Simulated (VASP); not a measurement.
Input of a VASP 6.6.1 run:

File INCAR:

```
PREC     = Accurate       # precision mode
ENCUT    = 400            # plane-wave cutoff, eV
EDIFF    = 1E-8           # SCF threshold, eV
ISMEAR   = -1             # smearing method
SIGMA    = 0.01           # smearing width, eV
LREAL    = False          # projectors in reciprocal space
LASPH    = True           # aspherical terms in the spheres
NELM     = 120            # most SCF steps
ALGO     = Normal         # electronic algorithm
ISIF     = 2              # what is computed and relaxed
LWAVE    = False          # write WAVECAR
LCHARG   = False          # write CHGCAR
GGA      = PE             # functional
LEFG     = True         
NBANDS   = 17             # bands
GGA_COMPAT= False
```

The input KPOINTS:

```
regular mesh
0
Gamma
  8 8 8
```

Contents of POSCAR:

```
PbS
1.0
    0.0000000000      2.9074217034      3.0836000000
    2.9074217034      0.0000000000      3.0836000000
    2.9074217034      2.9074217034      0.0000000000
Pb S
1 1
Direct
    0.0000000000      0.0000000000      0.0000000000
    0.5000000000      0.5000000000      0.5000000000
```

Potentials or basis: VASP PAW PBE potentials, release 64 (Pb_d, S).

Run with:

```console
$ cat potpaw_PBE.64/Pb_d/POTCAR potpaw_PBE.64/S/POTCAR > POTCAR
$ mpirun -np 1 vasp_std > vasp.out
```

Question: Predict the band gap on the k mesh.

Answer: 0.28 eV.

Question: What does it give for the pressure?

Answer: 2.7 GPa.

Stress tensor (GPa, compression positive):
```
 5.06  0.00  0.00
 0.00  5.06  0.00
 0.00  0.00 -1.90
```

Caveat: the stress differs along the axes, from -2 to 5 GPa; without QUAD_EFG the Cq values of the log hold for a quadrupole moment of 1 mb, not for the nuclei; spin-orbit coupling is left out, which moves the levels of the heavy elements. A k mesh can miss the band edges.

Run time: the VASP run behind this (2 atoms in its input) took 36 s of wall time on one MPI rank of Intel Xeon Platinum 8375C (Ice Lake). The host was shared with other jobs.
